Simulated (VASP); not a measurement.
# CdTe (I-4m2) in VASP: single point with PBEsol

Aim: the single point of CdTe with PBEsol.

Program: VASP 6.6.1. These are calculated values, not measurements. Logs are shortened: lines on timing, memory, paths and dates and some standing lists are left out, and cuts for length are marked.

### Step 1. The cell of the first run

It takes space group I-4m2 (No. 119, tetragonal). Conventional cell: a = 4.608 Å, b = 4.608 Å, c = 6.426 Å, α = 90.00°, β = 90.00°, γ = 90.00°. Cd (site symmetry -4m2) has 4 Te at 2.81 Å within 3.7 Å. Te (site symmetry -4m2) has 4 Cd at 2.81 Å within 3.7 Å.

### Step 2. Single point, PBEsol, non-collinear spin, zero start, spin-orbit coupling

The input, INCAR:

```
SYSTEM = CdTe
PREC     = Accurate       ! precision mode
ENCUT    = 500            ! plane-wave cutoff, eV
EDIFF    = 1E-6           ! SCF threshold, eV
ISMEAR   = 0              ! smearing method
SIGMA    = 0.01           ! smearing width, eV
LREAL    = .False.        ! projectors in reciprocal space
LASPH    = .True.         ! aspherical terms in the spheres
NELM     = 200            ! most SCF steps
ALGO     = Normal         ! electronic algorithm
ISIF     = 2              ! what is computed and relaxed
LWAVE    = .False.        ! write WAVECAR
LCHARG   = .False.        ! write CHGCAR
MAGMOM   = 0 0 0 0 0 0    ! initial moments
LORBIT   = 11             ! projections on sites
LSORBIT  = .True.         ! spin-orbit coupling
GGA_COMPAT= .False.      
LORBMOM  = .True.       
GGA      = PS             ! functional
NBANDS   = 30             ! bands
```

The input, KPOINTS:

```
Automatic mesh
0
Gamma
  6 6 6
  0 0 0
```

The input, POSCAR:

```
CdTe
1.0
    0.0000000000      3.2583783635      3.2128218902
    3.2583783635      0.0000000000      3.2128218902
    3.2583783635      3.2583783635      0.0000000000
Cd Te
1 1
Direct
    0.0000000000      0.0000000000      0.0000000000
    0.2500000000      0.2500000000      0.2500000000
```

Potentials or basis: VASP PAW PBE potentials, release 64 (Cd, Te).

The run is started by

```console
$ cat potpaw_PBE.64/Cd/POTCAR potpaw_PBE.64/Te/POTCAR > POTCAR
$ mpirun -np 1 vasp_ncl > vasp.out
```

OUTCAR:

```text
SYSTEM = CdTe
   PREC = Accurate
   ENCUT = 500
   EDIFF = 1E-6
   ISMEAR = 0
   LREAL = .False.
   LASPH = .True.
   NELM = 200
   ISIF = 2
   LORBIT = 11
   LSORBIT = .True.
   GGA = PS

 ion  position               nearest neighbor table
   1  0.000  0.000  0.000-   2 2.81   2 2.81   2 2.81   2 2.81
   2  0.250  0.250  0.250-   1 2.81   1 2.81   1 2.81   1 2.81

  LATTYP: Found a body centered tetragonal cell.
 ALAT       =     4.6080428730
 C/A-ratio  =     1.3944409715

  Lattice vectors:

 A1 = (   0.0000000000,  -3.2583783635,  -3.2128218902)
 A2 = (   0.0000000000,   3.2583783635,  -3.2128218902)
 A3 = (   3.2583783635,   0.0000000000,   3.2128218902)

Analysis of symmetry for initial positions (statically):
=====================================================================
 Subroutine PRICEL returns:
 Original cell was already a primitive cell.

 Routine SETGRP: Setting up the symmetry group for a
 body centered tetragonal supercell.

 Subroutine GETGRP returns: Found  8 space group operations
 (whereof  8 operations were pure point group operations)
 out of a pool of 16 trial point group operations.

The static configuration has the point symmetry D_2d.

Analysis of symmetry for dynamics (positions and initial velocities):
=====================================================================
 Subroutine PRICEL returns:
 Original cell was already a primitive cell.

 Routine SETGRP: Setting up the symmetry group for a
 body centered tetragonal supercell.

 Subroutine GETGRP returns: Found  8 space group operations
 (whereof  8 operations were pure point group operations)
 out of a pool of 16 trial point group operations.

The dynamic configuration has the point symmetry D_2d.

Analysis of structural, dynamic, and magnetic symmetry:
=====================================================================
 Subroutine PRICEL returns:
 Original cell was already a primitive cell.

 Routine SETGRP: Setting up the symmetry group for a
 body centered tetragonal supercell.

 Subroutine GETGRP returns: Found  8 space group operations
 (whereof  8 operations were pure point group operations)
 out of a pool of 16 trial point group operations.

The overall configuration has the point symmetry D_2d.

 Subroutine INISYM returns: Found  8 space group operations
 (whereof  8 operations are pure point group operations),
 and found     1 'primitive' translations

----------------------------------------------------------------------------------------

                                     Primitive cell

  volume of cell :      68.2212

  direct lattice vectors                    reciprocal lattice vectors
     0.000000000  3.258378363  3.212821890    -0.153450565  0.153450565  0.155626430
     3.258378363  0.000000000  3.212821890     0.153450565 -0.153450565  0.155626430
     3.258378363  3.258378363  0.000000000     0.153450565  0.153450565 -0.155626430

  length of vectors
     4.575942969  4.575942969  4.608042873     0.267046320  0.267046320  0.267046320

  position of ions in fractional coordinates (direct lattice)
     0.000000000  0.000000000  0.000000000
     0.250000000  0.250000000  0.250000000

  ion indices of the primitive-cell ions
   primitive index   ion index
                 1           1
                 2           2

----------------------------------------------------------------------------------------

 KPOINTS: Automatic mesh

Automatic generation of k-mesh.
 Grid dimensions read from file:
 generate k-points for:    6    6    6

 Generating k-lattice:

  Cartesian coordinates                     Fractional coordinates (reciprocal lattice)
[... 97 lines left out ...]

 number of electron      17.9999997 magnetization      -0.0000000     -0.0000000      0.0000000

 number of electron      17.9999997 magnetization       0.0000000      0.0000000     -0.0000000

 number of electron      17.9999997 magnetization       0.0000000      0.0000000      0.0000000

 number of electron      17.9999997 magnetization      -0.0000000     -0.0000000     -0.0000000

 Free energy of the ion-electron system (eV)
  ---------------------------------------------------
  ext. energy  EPLUGINS =         0.00000000
  ---------------------------------------------------
  free energy    TOTEN  =        -5.60999306 eV

  energy without entropy =       -5.60999306  energy(sigma->0) =       -5.60999306

 E-fermi :   2.5904     XC(G=0):  -8.7692

 val. band max:        2.4799346641   @ k =   0.0000   0.0000   0.0000
 cond. band min:       2.8474222732   @ k =   0.0000   0.0000   0.0000
 fundamental gap:      0.3674876091
 Fermi energy:         2.5904217275

 k-point     1 :       0.0000    0.0000    0.0000
  band No.  band energies     occupation
      1      -8.9982      1.00000
      2      -8.9982      1.00000
      3      -6.3690      1.00000
      4      -6.3690      1.00000
      5      -6.3680      1.00000
      6      -6.3680      1.00000
[... 781 lines left out ...]
     29      12.0371      0.00000
     30      12.0936      0.00000

 [... further k-points ...]

------------------------ aborting loop because EDIFF is reached ----------------------------------------

  FORCE on cell =-STRESS in cart. coord.  units (eV):
  Direction    XX          YY          ZZ          XY          YZ          ZX
  --------------------------------------------------------------------------------------
  -------------------------------------------------------------------------------------
  Total        0.0834448      0.0834448      0.1815501      0.0000000      0.0000000      0.0000000
  in kB        1.9597036      1.9597036      4.2637064      0.0000000      0.0000000      0.0000000
  external PRESSURE =       2.7277046 kB  Pullay stress =       0.0000000 kB

 VOLUME and BASIS-vectors are now :
 -----------------------------------------------------------------------------
  energy-cutoff  :      500.00
  volume of cell :       68.22
      direct lattice vectors                 reciprocal lattice vectors
     0.000000000  3.258378363  3.212821890    -0.153450565  0.153450565  0.155626430
     3.258378363  0.000000000  3.212821890     0.153450565 -0.153450565  0.155626430
     3.258378363  3.258378363  0.000000000     0.153450565  0.153450565 -0.155626430

 POSITION                                       TOTAL-FORCE (eV/Angst)
 -----------------------------------------------------------------------------------
      0.00000      0.00000      0.00000         0.000000      0.000000      0.000000
      1.62919      1.62919      1.60641         0.000000      0.000000     -0.000000
 -----------------------------------------------------------------------------------
    total drift:                                0.000000      0.000000      0.000000

  FREE ENERGIE OF THE ION-ELECTRON SYSTEM (eV)
  ---------------------------------------------------
  free  energy   TOTEN  =        -5.6099930627 eV

  energy  without entropy=       -5.6099930627  energy(sigma->0) =       -5.60999306

 orbital moment (x)

 # of ion     p       d       tot
 ----------------------------------------
  1         0.000  -0.000  -0.000
  2        -0.000  -0.000  -0.000
 ----------------------------------------
           -0.000  -0.000  -0.000

 orbital moment (y)

 # of ion     p       d       tot
 ----------------------------------------
  1        -0.000  -0.000  -0.000
  2        -0.000  -0.000  -0.000
 ----------------------------------------
           -0.000  -0.000  -0.000

 orbital moment (z)

 # of ion     p       d       tot
 ----------------------------------------
  1         0.000  -0.000  -0.000
  2         0.000   0.000   0.000
 ----------------------------------------
            0.000  -0.000  -0.000

 Spin-Orbit-Coupling matrix elements

 Ion:    1  E_soc:     -0.0612472
 l=   1
     0.0000000    -0.0032032    -0.0032022
    -0.0032032     0.0000000    -0.0032032
    -0.0032022    -0.0032032     0.0000000
 l=   2
     0.0000000    -0.0014070     0.0000000    -0.0014070    -0.0055973
    -0.0014070     0.0000000    -0.0041981    -0.0014072    -0.0014002
     0.0000000    -0.0041981     0.0000000    -0.0041981     0.0000000
    -0.0014070    -0.0014072    -0.0041981     0.0000000    -0.0014002
    -0.0055973    -0.0014002     0.0000000    -0.0014002     0.0000000
 l=   3
     0.0000000     0.0000000     0.0000000     0.0000000     0.0000000     0.0000000     0.0000000
     0.0000000     0.0000000     0.0000000     0.0000000     0.0000000     0.0000000     0.0000000
     0.0000000     0.0000000     0.0000000     0.0000000     0.0000000     0.0000000     0.0000000
     0.0000000     0.0000000     0.0000000     0.0000000     0.0000000     0.0000000     0.0000000
     0.0000000     0.0000000     0.0000000     0.0000000     0.0000000     0.0000000     0.0000000
     0.0000000     0.0000000     0.0000000     0.0000000     0.0000000     0.0000000     0.0000000
     0.0000000     0.0000000     0.0000000     0.0000000     0.0000000     0.0000000     0.0000000

 Ion:    2  E_soc:     -0.1956556
 l=   1
     0.0000000    -0.0325681    -0.0324658
    -0.0325681     0.0000000    -0.0325681
    -0.0324658    -0.0325681     0.0000000
 l=   2
     0.0000000    -0.0000305     0.0000000    -0.0000305    -0.0000447
    -0.0000305     0.0000000    -0.0000335    -0.0000302    -0.0000114
     0.0000000    -0.0000335     0.0000000    -0.0000335     0.0000000
    -0.0000305    -0.0000302    -0.0000335     0.0000000    -0.0000114
    -0.0000447    -0.0000114     0.0000000    -0.0000114     0.0000000
 l=   3
     0.0000000     0.0000000     0.0000000     0.0000000     0.0000000     0.0000000     0.0000000
     0.0000000     0.0000000     0.0000000     0.0000000     0.0000000     0.0000000     0.0000000
     0.0000000     0.0000000     0.0000000     0.0000000     0.0000000     0.0000000     0.0000000
     0.0000000     0.0000000     0.0000000     0.0000000     0.0000000     0.0000000     0.0000000
     0.0000000     0.0000000     0.0000000     0.0000000     0.0000000     0.0000000     0.0000000
     0.0000000     0.0000000     0.0000000     0.0000000     0.0000000     0.0000000     0.0000000
     0.0000000     0.0000000     0.0000000     0.0000000     0.0000000     0.0000000     0.0000000

 total charge

# of ion       s       p       d       tot
------------------------------------------
    1        0.473   0.319   9.527  10.320
    2        1.352   2.046   0.021   3.420
--------------------------------------------------
tot          1.825   2.365   9.549  13.739

 magnetization (x)

# of ion       s       p       d       tot
------------------------------------------
    1        0.000  -0.000  -0.000   0.000
    2        0.000   0.000   0.000   0.000
--------------------------------------------------
tot          0.000  -0.000  -0.000   0.000

 magnetization (y)

# of ion       s       p       d       tot
------------------------------------------
    1       -0.000   0.000   0.000  -0.000
    2        0.000   0.000  -0.000   0.000
--------------------------------------------------
tot         -0.000   0.000   0.000  -0.000

 magnetization (z)

# of ion       s       p       d       tot
------------------------------------------
    1        0.000   0.000   0.000   0.000
    2        0.000  -0.000  -0.000  -0.000
--------------------------------------------------
tot          0.000   0.000  -0.000   0.000
```

Wall time 4.8 min (1 thread of Intel Xeon 8259CL, shared host); peak memory 0.45 GiB.

What came out:

- Free energy: -5.6100 eV
- Pressure: 0.3 GPa
- Net moment: 0.00 μB per cell
- Valence electrons inside the program's atomic spheres: Cd 10.32; Te 3.42

Moments on the atoms (μB; x, y, z):
```
Cd  0.00 0.00 0.00
Te  0.00 0.00 0.00
```

Caveat: the PAW data sets were made with another functional, which shifts forces and pressure a little.
